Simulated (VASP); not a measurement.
# Li3Os5 (R-3m) in VASP: notebook, part 2 of 2

VASP 6.6.1. Earlier steps stand in the parts before.

## 3. Relaxation of volume and atoms at fixed shape, LDA

INCAR

```
SYSTEM = Li3Os5
PREC = Accurate
ENCUT = 750
EDIFF = 1E-7
ISMEAR = -1
SIGMA = 0.05
LREAL = .False.
LASPH = .True.
NELM = 120
ALGO = Normal
ISIF = 8
LWAVE = .False.
LCHARG = .False.
IBRION = 2
NSW = 80
EDIFFG = -0.03
GGA_COMPAT = .False.
NELMIN = 4
```

KPOINTS

```
Automatic mesh
0
Gamma
  5 5 5
  0 0 0
```

POSCAR

```
Li3Os5
1.0
    0.0000000000      4.0450000000      4.0450000000
    4.0450000000      0.0000000000      4.0450000000
    4.0450000000      4.0450000000      0.0000000000
Os Li
5 3
Direct
    0.0000000000      0.0000000000      0.0000000000
    0.0000000000      0.5000000000      0.5000000000
    0.5000000000      0.0000000000      0.5000000000
    0.5000000000      0.5000000000      0.0000000000
    0.5000000000      0.5000000000      0.5000000000
    0.0000000000      0.0000000000      0.5000000000
    0.0000000000      0.5000000000      0.0000000000
    0.5000000000      0.0000000000      0.0000000000
```

Potentials or basis: VASP PAW LDA potentials, release 64 (Os, Li_sv).

The run is started by

```sh
$ cat potpaw_LDA.64/Os/POTCAR potpaw_LDA.64/Li_sv/POTCAR > POTCAR
$ mpirun -np 1 vasp_std > vasp.out
```

OUTCAR:

```text
SYSTEM = Li3Os5
   PREC = Accurate
   ENCUT = 750
   EDIFF = 1E-7
   ISMEAR = -1
   LREAL = .False.
   LASPH = .True.
   NELM = 120
   ISIF = 8
   IBRION = 2
   NSW = 80
   EDIFFG = -0.03
   NELMIN = 4

 ion  position               nearest neighbor table
   1  0.000  0.000  0.000-   6 2.86   7 2.86   8 2.86   2 2.86   3 2.86   6 2.86   2 2.86   4 2.86
                             7 2.86   3 2.86   4 2.86   8 2.86
   2  0.000  0.500  0.500-   5 2.86   6 2.86   7 2.86   1 2.86   4 2.86   7 2.86   1 2.86   3 2.86
                             6 2.86   3 2.86   4 2.86   5 2.86
   3  0.500  0.000  0.500-   5 2.86   6 2.86   8 2.86   1 2.86   4 2.86   8 2.86   2 2.86   4 2.86
                             5 2.86   1 2.86   2 2.86   6 2.86
   4  0.500  0.500  0.000-   5 2.86   7 2.86   8 2.86   2 2.86   3 2.86   5 2.86   1 2.86   3 2.86
                             8 2.86   1 2.86   2 2.86   7 2.86
   5  0.500  0.500  0.500-   2 2.86   3 2.86   4 2.86   4 2.86   7 2.86   8 2.86   3 2.86   6 2.86
                             8 2.86   2 2.86   6 2.86   7 2.86
   6  0.000  0.000  0.500-   1 2.86   2 2.86   3 2.86   1 2.86   2 2.86   5 2.86   3 2.86   5 2.86

   7  0.000  0.500  0.000-   1 2.86   2 2.86   4 2.86   2 2.86   5 2.86   1 2.86   4 2.86   5 2.86

   8  0.500  0.000  0.000-   1 2.86   3 2.86   4 2.86   3 2.86   5 2.86   4 2.86   5 2.86   1 2.86

  LATTYP: Found a face centered cubic cell.
 ALAT       =     8.0900000000

  Lattice vectors:

 A1 = (   0.0000000000,   4.0450000000,   4.0450000000)
 A2 = (   4.0450000000,   0.0000000000,   4.0450000000)
 A3 = (   4.0450000000,   4.0450000000,   0.0000000000)

Analysis of symmetry for initial positions (statically):
=====================================================================
 Subroutine PRICEL returns:
 Original cell was already a primitive cell.

 Routine SETGRP: Setting up the symmetry group for a
 face centered cubic supercell.

 Subroutine GETGRP returns: Found 12 space group operations
 (whereof 12 operations were pure point group operations)
 out of a pool of 48 trial point group operations.

The static configuration has the point symmetry D_3d.

Analysis of symmetry for dynamics (positions and initial velocities):
=====================================================================
 Subroutine PRICEL returns:
 Original cell was already a primitive cell.

 Routine SETGRP: Setting up the symmetry group for a
 face centered cubic supercell.

 Subroutine GETGRP returns: Found 12 space group operations
 (whereof 12 operations were pure point group operations)
 out of a pool of 48 trial point group operations.

The dynamic configuration has the point symmetry D_3d.

 Subroutine INISYM returns: Found 12 space group operations
 (whereof 12 operations are pure point group operations),
 and found     1 'primitive' translations

----------------------------------------------------------------------------------------

                                     Primitive cell

  volume of cell :     132.3688

  direct lattice vectors                    reciprocal lattice vectors
     0.000000000  4.045000000  4.045000000    -0.123609394  0.123609394  0.123609394
     4.045000000  0.000000000  4.045000000     0.123609394 -0.123609394  0.123609394
     4.045000000  4.045000000  0.000000000     0.123609394  0.123609394 -0.123609394

  length of vectors
     5.720493860  5.720493860  5.720493860     0.214097751  0.214097751  0.214097751

  position of ions in fractional coordinates (direct lattice)
     0.000000000  0.000000000  0.000000000
[... 65 lines left out ...]
  0.400000  0.200000 -0.200000     12.000000
   k-points           NKPTS =     19   k-points in BZ     NKDIM =     19   number of bands    NBANDS=     29
   number of dos      NEDOS =    301   number of ions     NIONS =      8
   total plane-waves  NPLWV = 157464
   dimension x,y,z NGX =    54 NGY =   54 NGZ =   54
   dimension x,y,z NGXF=   108 NGYF=  108 NGZF=  108
   ions per type =               5   3
   NGX,Y,Z   is equivalent  to a cutoff of  15.69, 15.69, 15.69 a.u.
   NGXF,Y,Z  is equivalent  to a cutoff of  31.39, 31.39, 31.39 a.u.
 SYSTEM =  Li3Os5
   PREC   = accura    normal or accurate (medium, high low for compatibility)
   ISTART =      0    job   : 0-new  1-cont  2-samecut
   ICHARG =      2    charge: 1-file 2-atom 10-const
   ISPIN  =      1    spin polarized calculation?
   LNONCOLLINEAR =      F non collinear calculations
   LSORBIT =      F    spin-orbit coupling
   LASPH  =      T    aspherical Exc in radial PAW
   ENCUT  =  750.0 eV  55.12 Ry    7.42 a.u.  12.77 12.77 12.77*2*pi/ulx,y,z
   NELM   =    120;   NELMIN=  4; NELMDL= -5     # of ELM steps
   EDIFF  = 0.1E-06   stopping-criterion for ELM
   LREAL  =      F    real-space projection
   EDIFFG = -.3E-01   stopping-criterion for IOM
   NSW    =     80    number of steps for IOM
   IBRION =      2    ionic relax: 0-MD 1-quasi-New 2-CG
   NFREE  =      1    steps in history (QN), initial steepest desc. (CG)
   ISIF   =      8    stress and relaxation
   ISYM   =      2    0-nonsym 1-usesym 2-fastsym
   POTIM  = 0.5000    time-step for ionic-motion
   TEBEG  =    0.0;   TEEND  =   0.0 temperature during run
   PSTRESS=    0.0 pullay stress
   NELECT =      49.0000    total number of electrons
   NUPDOWN=      -1.0000    fix difference up-down
   EMIN   =  10.00;   EMAX   =-10.00  energy-range for DOS
   EFERMI =   0.00;   METHOD = LEGACY
   ISMEAR =    -1;   SIGMA  =   0.05  broadening in eV -4-tet -1-fermi 0-gaus
   EFERMI_NEDOS =   21; number of points for ismear=-14 and -15
   IALGO  =     38    algorithm
   IMIX   =      4    mixing-type and parameters
     AMIX     =   0.40;   BMIX     =  1.00
     AMIX_MAG =   1.60;   BMIX_MAG =  1.00
  volume/ion in A,a.u.               =      16.55       111.66
  Fermi-wavevector in a.u.,A,eV,Ry     =   1.175470  2.221317 18.799584  1.381730
  Thomas-Fermi vector in A             =   2.311850
   LORBIT       =      0    0 simple, 1 ext, 2 COOP (PROOUT), +10 PAW based schemes
   GGA     = CA    functional components
   LHFCALC =     F    Hartree Fock is set to
   AEXX    =    0.0000 exact exchange contribution
   IVDW    =     0    specifies the selected vdW correction
   LEPSILON=     F    determine dielectric tensor
   LRPA    =     F    only Hartree local field effects (RPA)
 conjugate gradient relaxation of ions
 non-spin polarized calculation
  energy-cutoff  :      750.00
  volume of cell :      132.37
 maximum number of plane-waves:      6194
 NGX is ok and might be reduce to    54

--------------------------------------- Ionic step        1  -------------------------------------------

 number of electron      49.0000003 magnetization

 Free energy of the ion-electron system (eV)
  ---------------------------------------------------
  ext. energy  EPLUGINS =         0.00000000
  ---------------------------------------------------
  free energy    TOTEN  =       -62.59780919 eV

  energy without entropy =      -62.49866552  energy(sigma->0) =      -62.54823736

------------------------ aborting loop because EDIFF is reached ----------------------------------------

  FORCE on cell =-STRESS in cart. coord.  units (eV):
  Direction    XX          YY          ZZ          XY          YZ          ZX
  --------------------------------------------------------------------------------------
  -------------------------------------------------------------------------------------
  Total      -28.0321636    -28.0321636    -28.0321636      2.7760230      2.7760230      2.7760230
  in kB     -339.2982559   -339.2982559   -339.2982559     33.6006807     33.6006807     33.6006807
  external PRESSURE =    -339.2982559 kB  Pullay stress =       0.0000000 kB
[... 29 lines left out ...]
--------------------------------------- Ionic step        2  -------------------------------------------

 number of electron      48.9999998 magnetization

 E-fermi :  10.9005     XC(G=0): -14.1812

 val. band max:       10.8389801896   @ k =  -0.4000   0.4000   0.2000
 cond. band min:      10.9332220553   @ k =   0.4000   0.2000   0.4000
 fundamental gap:      0.0942418657
 Fermi energy:        10.9005124400

 k-point     1 :       0.0000    0.0000    0.0000
  band No.  band energies     occupation
      1     -33.3915      2.00000
      2     -33.2315      2.00000
      3     -33.2315      2.00000
      4      -1.1103      2.00000
      5       0.7903      2.00000
      6       1.0303      2.00000
[... 722 lines left out ...]
--------------------------------------- Ionic step        5  -------------------------------------------

 number of electron      48.9999995 magnetization

 Free energy of the ion-electron system (eV)
  ---------------------------------------------------
  ext. energy  EPLUGINS =         0.00000000
  ---------------------------------------------------
  free energy    TOTEN  =       -66.44830605 eV

  energy without entropy =      -66.37838562  energy(sigma->0) =      -66.41334583

 E-fermi :   6.6080     XC(G=0): -12.5160

 val. band max:        6.5923466155   @ k =  -0.4000   0.4000  -0.4000
 cond. band min:       6.6211544641   @ k =   0.4000   0.4000  -0.2000
 fundamental gap:      0.0288078487
 Fermi energy:         6.6080114351

 k-point     1 :       0.0000    0.0000    0.0000
  band No.  band energies     occupation
      1     -37.0948      2.00000
      2     -37.0389      2.00000
      3     -37.0389      2.00000
      4      -2.6872      2.00000
      5      -0.4946      2.00000
      6      -0.0448      2.00000
[... 632 lines left out ...]
  FREE ENERGIE OF THE ION-ELECTRON SYSTEM (eV)
  ---------------------------------------------------
  free  energy   TOTEN  =       -66.4483060486 eV

  energy  without entropy=      -66.3783856198  energy(sigma->0) =      -66.41334583

 reached required accuracy - stopping structural energy minimisation
```

It took 27 min on 1 thread of AMD EPYC 7R43 (Zen 3), shared host; peak memory 0.36 GiB.

What came out:

- Free energy: -66.4483 eV
- Relaxed volume: 12.96 Å³/atom
- Relaxed cell: a = 5.273 Å, b = 5.273 Å, c = 5.273 Å, α = 60.00°, β = 60.00°, γ = 60.00°
- Space group after relaxing (to 0.1 Å): R-3m (No. 166)
- Pressure after relaxing: 0.0 GPa
- Band gap on the k mesh: zero (an odd number of electrons rules out a gap without spin polarisation)

Final structure:
```
Os Li
1.0
     0.00000    3.72827    3.72827
     3.72827    0.00000    3.72827
     3.72827    3.72827    0.00000
Os Li
5 3
Cartesian
  0.0000 0.0000 0.0000
  3.7283 1.8641 1.8641
  1.8641 3.7283 1.8641
  1.8641 1.8641 3.7283
  3.7283 3.7283 3.7283
  1.8641 1.8641 0.0000
  1.8641 0.0000 1.8641
  0.0000 1.8641 1.8641
```

Caveat: the volume moved by over 15 % at a fixed basis, so the end points are rough; spin-orbit coupling is left out, which moves the levels of the heavy elements.

The gap in the log of VASP goes by the Fermi energy; the results here count the filled bands.